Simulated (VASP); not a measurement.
Here is a VASP 6.6.1 calculation.

The input INCAR:

```
PREC = Accurate
ENCUT = 400
EDIFF = 1E-6
ISMEAR = 1
SIGMA = 0.15
LREAL = F
LASPH = T
NELM = 120
ALGO = Normal
ISIF = 2
LWAVE = F
LCHARG = F
GGA = PE
NBANDS = 40
GGA_COMPAT = F
```

The input KPOINTS:

```
Automatic mesh
0
Gamma
  2 2 2
```

The input POSCAR:

```
K2TeBr5
1.0
    0.0000000000      5.4349690000      5.4349690000
    5.4349690000      0.0000000000      5.4349690000
    5.4349690000      5.4349690000      0.0000000000
Br Te K
5 1 2
Direct
    0.8000955479      0.2863962058      0.2144222902
    0.1891200299      0.6522748336      0.3451648942
    0.2316022410      0.7383515895      0.7626313968
    0.3237250295      0.1884788119      0.7552174631
    0.6800143662      0.8568185026      0.1952437999
    0.0124948275      0.0119220551     -0.0131820439
    0.2434044242      0.2792498908      0.2146984647
    0.7701849817      0.7442954136      0.7679814733
```

Potentials or basis: VASP PAW PBE potentials, release 64 (Br, Te, K_sv).

Run with:

```console
$ cat potpaw_PBE.64/Br/POTCAR potpaw_PBE.64/Te/POTCAR potpaw_PBE.64/K_sv/POTCAR > POTCAR
$ mpirun -np 1 vasp_std > vasp.out
```

Task: Predict the largest force.

Result: 0.020 eV/Å.

Task: Estimate the pressure.

Result: 0.2 GPa.

Task: What does it give for the band gap on the k mesh?

Result: Zero (an odd number of electrons rules out a gap without spin polarisation).

Forces in eV/Å, atoms in the order of the input:
```
Br  -0.008 -0.001  0.002
Br  -0.011  0.000 -0.008
Br   0.011  0.003  0.004
Br   0.006 -0.010 -0.009
Br  -0.009  0.000  0.002
Te   0.007  0.013  0.013
K    0.002 -0.004 -0.002
K    0.001  0.000 -0.002
```

Caveat: the k points lie up to 0.50 Å⁻¹ apart, too coarse for converged energies and pressures of a metal; spin-orbit coupling is left out, which moves the levels of the heavy elements; an odd number of electrons without spin polarisation forces a metal; a magnetic or distorted state may lie lower.

Time and hardware: the PBE single point behind this (8 atoms in its input) needed 1.7 min of wall time on one MPI rank of Intel Xeon (Emerald Rapids). The host was shared with other jobs.
